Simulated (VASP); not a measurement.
Write the native input for VASP 6.6.1 that does the following.

- Task: single point
- Functional: LDA
- Potentials or basis: VASP PAW LDA potentials, release 64 (Re)
- Cutoff: 600 eV
- k mesh: 8 × 8 × 8
- Occupations: gaussian, width 0.1 eV
- Spin: no spin polarisation
- Dipole correction: no
- Further INCAR settings: ALGO = Normal; EDIFF = 1e-06; NBANDS = 10

The structure of Re lies in POSCAR:

```
Re
1.0
    0.0000000000      1.9291695110      1.9291695110
    1.9291695110      0.0000000000      1.9291695110
    1.9291695110      1.9291695110      0.0000000000
Re
1
Direct
    0.0000000000      0.0000000000      0.0000000000
```

This isn't the form of Re at room conditions, which is hcp.

The input as run:

INCAR

```
PREC     = Accurate       # precision mode
ENCUT    = 600            # plane-wave cutoff, eV
EDIFF    = 1E-6           # SCF threshold, eV
ISMEAR   = 0              # smearing method
SIGMA    = 0.1            # smearing width, eV
LREAL    = False          # projectors in reciprocal space
LASPH    = True           # aspherical terms in the spheres
NELM     = 120            # most SCF steps
ALGO     = Normal         # electronic algorithm
ISIF     = 2              # what is computed and relaxed
LWAVE    = False          # write WAVECAR
LCHARG   = True           # write CHGCAR
LELF     = True           # ELF
LVHAR    = True         
NBANDS   = 10             # bands
GGA_COMPAT= False
```

KPOINTS

```
regular mesh
0
Gamma
  8 8 8
```

Potentials or basis: VASP PAW LDA potentials, release 64 (Re).

Run with:

```sh
$ cat potpaw_LDA.64/Re/POTCAR > POTCAR
$ mpirun -np 1 vasp_std > vasp.out
```

Results of the run:

| Property | Result |
| --- | --- |
| Pressure | 1.7 GPa |
| Band gap on the k mesh | zero (an odd number of electrons rules out a gap without spin polarisation) |

Caveat: spin-orbit coupling is left out, which moves the levels of the heavy elements.

Wall time 4.7 s on 1 thread of Intel Xeon 8481C, with other jobs on the host, peak memory 0.13 GiB.
